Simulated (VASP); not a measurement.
Input of a VASP 6.6.1 run:

The input INCAR:

```
SYSTEM = TiS2
ALGO = Normal ; DIPOL = 0.5 0.5 0.623
EDIFF = 1E-6 ; ENCUT = 400
GGA = PS ; GGA_COMPAT = .FALSE.
IDIPOL = 3 ; ISIF = 2
ISMEAR = 0 ; IVDW = 12
LASPH = .TRUE. ; LCHARG = .TRUE.
LDIPOL = .TRUE. ; LELF = .TRUE.
LREAL = .FALSE. ; LVACPOTAV = .TRUE.
LVHAR = .TRUE. ; LWAVE = .FALSE.
NBANDS = 19 ; NELM = 120
NELMDL = -8 ; PREC = Accurate
SIGMA = 0.04
```

File KPOINTS:

```
k-points
0
G
  12 12 1
  0 0 0
```

The input POSCAR:

```
TiS2
1.0
    3.2803623925      0.0000000000      0.0000000000
   -1.6401811963      2.8408771656      0.0000000000
    0.0000000000      0.0000000000     24.4200000000
S Ti
2 1
Direct
    0.0000000000      0.0000000000      0.5634435037
    0.6666666667      0.3333333333      0.6819860373
    0.3333333333      0.6666666667      0.6224971095
```

Potentials or basis: VASP PAW PBE potentials, release 64 (S, Ti_sv).

Run with:

```console
$ cat potpaw_PBE.64/S/POTCAR potpaw_PBE.64/Ti_sv/POTCAR > POTCAR
$ mpirun -np 1 vasp_std > vasp.out
```

(1) Estimate the band gap on the k mesh.

(2) What does it give for the dispersion energy per atom?

(3) Predict the largest force.

## Answers

(1) zero (band 12 reaches -2.55 eV, above the bottom of band 13 at -2.99 eV).

(2) -0.221 eV.

(3) 0.089 eV/Å.

Caveat: the PAW data sets were made with another functional, which shifts forces and pressure a little.

Cost: the PBEsol+D3(BJ) single point behind this (3 atoms in its input) took 1.7 min on one MPI rank of Intel Xeon Platinum 8375C (Ice Lake). The host was shared with other jobs, which can slow a run.
